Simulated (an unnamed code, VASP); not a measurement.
## SiC in VASP and in the unnamed code

File POSCAR:

```
SiC
1.0
    0.0000000000      2.1780523510      2.1998328745
    2.1780523510      0.0000000000      2.1998328745
    2.1780523510      2.1780523510      0.0000000000
Si C
1 1
Direct
    0.0000000000      0.0000000000      0.0000000000
    0.2500000000      0.2500000000      0.2500000000
```

Contents of INCAR.step1:

```
SYSTEM = SiC
ALGO = Normal
EDIFF = 1E-5
ENCUT = 520
GGA = PE
ISIF = 2
ISMEAR = 0
LASPH = .TRUE.
LCHARG = .FALSE.
LREAL = .FALSE.
LWAVE = .TRUE.
NBANDS = 11
NELM = 100
PREC = Accurate
SIGMA = 0.01
```

File INCAR.step2:

```
SYSTEM = SiC
ALGO = Normal
EDIFF = 1E-6
ENCUT = 520
GGA = PE
HFSCREEN = 0.2079
ISIF = 2
ISMEAR = 0
ISTART = 1
LASPH = .TRUE.
LCHARG = .FALSE.
LHFCALC = .TRUE.
LREAL = .FALSE.
LWAVE = .FALSE.
NBANDS = 11
NELM = 100
PREC = Accurate
PRECFOCK = Normal
SIGMA = 0.01
```

The input KPOINTS:

```
k-points
0
G
  8 8 8
  0 0 0
```

Input for the unnamed code:

```yaml
crystal:
  lattice:
    - [0.0, 2.178052351, 2.1998328745]
    - [2.178052351, 0.0, 2.1998328745]
    - [2.178052351, 2.178052351, 0.0]
  atoms:
    - { symbol: Si, position: [0.0, 0.0, 0.0] }
    - { symbol: C, position: [0.25, 0.25, 0.25] }
kpoints:
  mp_grid: { grid: [8, 8, 8] }
  band_path:
    path:
      - [0.0, 0.0, 0.0]
      - [-0.5, -0.5, 0.0]
      - [-0.375, -0.375, 0.25]
      - [-0.375, 0.0, 0.375]
      - [0.0, 0.0, 0.5]
      - [-0.5, -0.25, 0.25]
      - [0.0, 0.5, 0.5]
    npoints: 1
hamiltonian:
  xc: hse06
scf:
  occupations: { method: fixed }
  n_extra_bands: 4
output:
  forces: true
  stress: true
  eigenvalues: true
```

Change from the starting cell: uniaxial_z strain +1.0%.

Alike in both runs: task single point; functional HSE06; k mesh 8 × 8 × 8; no spin polarisation.

|  | VASP | unnamed code |
| --- | --- | --- |
| version | VASP 6.6.1 | unnamed code |
| potentials or method | VASP PAW PBE potentials, release 64 (Si, C) | plane waves, PAW |
| plane-wave cutoff (eV) | 520 | 420 |
| occupations | gaussian, width 0.01 eV | fixed |
| valence electrons in the cell | 8 | 8 |

|  | VASP | unnamed code | unnamed code less VASP |
| --- | --- | --- | --- |
| gap on the k mesh at the Fermi level (eV) | 2.18 | 2.18 | -0.004 |
| pressure (GPa) | -3.7 | -3.4 | +0.38 |
| traceless stress, the component that is largest in VASP (GPa) | -1.87 | -1.86 | +0.012 |

The unnamed code's warnings: stress exchange threshold loose, stress scf threshold loose.

Run times:

- unnamed code: 19 s of wall time on 1 NVIDIA H100 GPU, with 2 threads of an AMD EPYC 7R13 (Zen 3).

Each time is that of a single run on a shared host, so it is rough. A run may also have computed things that aren't shown. The unnamed code was a development build. These times show the scale of the cost.
